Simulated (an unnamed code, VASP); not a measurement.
**Two plane-wave programs on In3GaAs4**

```
In Ga As
1.0
     4.29187    0.00000    0.00000
     0.00000    4.29187    0.00000
     0.00000    0.00000   12.19249
In Ga As
3 1 4
Cartesian
  2.1459 2.1459 2.9448
  2.1459 2.1459 9.2477
  0.0000 0.0000 6.0962
  0.0000 0.0000 0.0000
  2.1459 0.0000 1.3590
  0.0000 2.1459 10.8335
  0.0000 2.1459 4.5202
  2.1459 0.0000 7.6723
```

Alike in both runs: functional PBE; k mesh 8 × 8 × 4; occupations gaussian, width 0.1 eV; no spin polarisation.

The unnamed code relaxed the structure, and its values are those at the end. VASP's run is a single point on that final structure, the one shown.

|  | VASP | unnamed code |
| --- | --- | --- |
| version | VASP 6.6.1 | unnamed code |
| potentials or method | VASP PAW PBE potentials, release 64 (In_d, Ga_d, As) | scalar-relativistic, plane waves, PAW |
| plane-wave cutoff (eV) | 520 | 420 |
| valence electrons in the cell | 72 | 112 |

|  | VASP | unnamed code | unnamed code less VASP |
| --- | --- | --- | --- |
| gap on the k mesh at the Fermi level (eV) | none | none | - |
| pressure (GPa) | 0.1 | 0.0 | -0.07 |

A gap of «none» marks a metal or a gap that the smearing closes. The functional is the same, so the differences come from potentials, cutoffs and numerics. VASP's potentials hold 72 valence electrons a cell and the unnamed code's 112, so a difference there can come from the potentials and not from the codes.

Run times:

|  | unnamed code | VASP |
| --- | --- | --- |
| wall time | 6.6 min | not given |
| run on | 1 thread | 1 core |
| processor | Arm Neoverse V1 | Intel Xeon 6975P-C (Granite Rapids) |
| launch command | `dft run input.yaml --threads 1 --pin off --max-ram 2560MiB --backend cpu --events-out ev --progress --plain --runs-dir out` | `mpirun -np 1 vasp_std > vasp.out` |

Each run was timed once on a host shared with other jobs, which can slow it. The unnamed code's time covers its whole relaxation, of 5 steps. The unnamed code was a development build. These times show the scale of the cost.
